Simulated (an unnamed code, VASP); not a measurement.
Zn2GeN2 in VASP and in the unnamed code

```
Zn Ge N
1.0
     4.10374    0.00000    0.00000
    -2.05187    3.55395    0.00000
     0.00000    0.00000    6.10004
Zn Ge N
2 1 2
Direct
  0.33333 0.66667 0.00000
  0.66667 0.33333 0.00000
  0.00000 0.00000 0.50000
  0.00000 0.00000 0.21216
  0.00000 0.00000 0.78784
```

Alike in both runs: functional PBE; k mesh 12 × 12 × 6; occupations gaussian, width 0.1 eV; no spin polarisation.

The unnamed code relaxed the structure, and its values are those at the end. VASP's run is a single point on that final structure, the one shown.

|  | VASP | unnamed code |
| --- | --- | --- |
| version | VASP 6.6.1 | unnamed code |
| potentials or method | VASP PAW PBE potentials, release 64 (Zn, Ge_d, N) | scalar-relativistic, plane waves, PAW |
| plane-wave cutoff (eV) | 520 | 420 |
| valence electrons in the cell | 48 | 48 |

VASP gave:

- gap on the k mesh at the Fermi level (eV): none
- pressure (GPa): -0.1
- rms of the force components (eV/Å): 0.024

Which values does the unnamed code return?

gap on the k mesh at the Fermi level (eV): none; pressure (GPa): 0.0; rms of the force components (eV/Å): 0.001.

A gap of «none» marks a metal or a gap that the smearing closes.

Cost of the runs:

- unnamed code: 127 s of wall time on 1 thread of an Intel Xeon at 2.5 GHz (Skylake/Cascade Lake), started by `dft run input.yaml --threads 1 --pin off --max-ram 2560MiB --backend cpu --events-out ev --progress --plain --runs-dir out`.

Each time is that of a single run on a shared host, so it is rough. The unnamed code's time covers its whole relaxation, of 6 steps. The unnamed code was a development build. These times show the scale of the cost.
